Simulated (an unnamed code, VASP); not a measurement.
# Ru: VASP beside the unnamed code

INCAR

```
SYSTEM = Ru
PREC     = Accurate       ! precision mode
ENCUT    = 520            ! plane-wave cutoff, eV
EDIFF    = 1E-7           ! SCF threshold, eV
ISMEAR   = 0              ! smearing method
SIGMA    = 0.1            ! smearing width, eV
LREAL    = .False.        ! projectors in reciprocal space
LASPH    = .True.         ! aspherical terms in the spheres
NELM     = 100            ! most SCF steps
ALGO     = Fast           ! electronic algorithm
ISIF     = 2              ! what is computed and relaxed
LWAVE    = .False.        ! write WAVECAR
LCHARG   = .False.        ! write CHGCAR
GGA      = PS             ! functional
NBANDS   = 13             ! bands
```

File KPOINTS:

```
Automatic mesh
0
Gamma
  16 16 16
  0 0 0
```

File POSCAR:

```
Ru
1.0
   -0.0027767500      1.8759340000      1.8309123500
    1.8979948000      0.0000000000      1.8281356000
    1.9007715500      1.8759340000     -0.0027767500
Ru
1
Direct
    0.0000000000      0.0000000000      0.0000000000
```

Input for the unnamed code:

```yaml
crystal:
  lattice:
    - [-0.00277675, 1.875934, 1.83091235]
    - [1.8979948, 0.0, 1.8281356]
    - [1.90077155, 1.875934, -0.00277675]
  atoms:
    - { symbol: Ru, position: [0.0, 0.0, 0.0] }
basis:
  ecutwfc: 420
kpoints:
  mp_grid: { grid: [16, 16, 16] }
hamiltonian:
  xc: pbesol
scf:
  occupations: { method: gaussian, width: 0.1 }
output:
  forces: true
  stress: true
  eigenvalues: true
```

Alike in both runs: task single point; functional PBEsol; k mesh 16 × 16 × 16; occupations gaussian, width 0.1 eV; no spin polarisation.

```csv
,VASP,unnamed code
version,VASP 6.6.1,unnamed code
potentials or method,"VASP PAW PBE potentials, release 64 (Ru_pv)","scalar-relativistic, plane waves, PAW"
plane-wave cutoff (eV),520,420
valence electrons in the cell,14,16
```

VASP gave:

| Item | Value |
| --- | --- |
| gap on the k mesh at the Fermi level (eV) | none |
| pressure (GPa) | 9.1 |
| traceless stress, the component that is largest in VASP (GPa) | 5.85 |

Q: Estimate the unnamed code's values.

A: gap on the k mesh at the Fermi level (eV): none; pressure (GPa): 9.0; traceless stress, the component that is largest in VASP (GPa): 5.85.

VASP's potentials were made for PBE, not for PBEsol. A gap of «none» marks a metal or a gap that the smearing closes. The functional is the same, so the differences come from potentials, cutoffs and numerics. VASP's potentials hold 14 valence electrons a cell and the unnamed code's 16, so a difference there can come from the potentials and not from the codes.

How long it took:

|  | VASP | unnamed code |
| --- | --- | --- |
| wall time | not given | 25 s |
| run on | 1 core | 1 thread |
| processor | Intel Xeon 6975P-C (Granite Rapids) | not recorded |
| launch command | `mpirun -np 1 vasp_std > vasp.out` | `dft run input.yaml --threads 1 --pin off --max-ram 1331MiB --backend cpu --events-out ev --progress --plain --runs-dir out` |

Each run was timed once on a host shared with other jobs, which can slow it. A run may also have computed things that aren't shown. The unnamed code was a development build. These times show the scale of the cost.
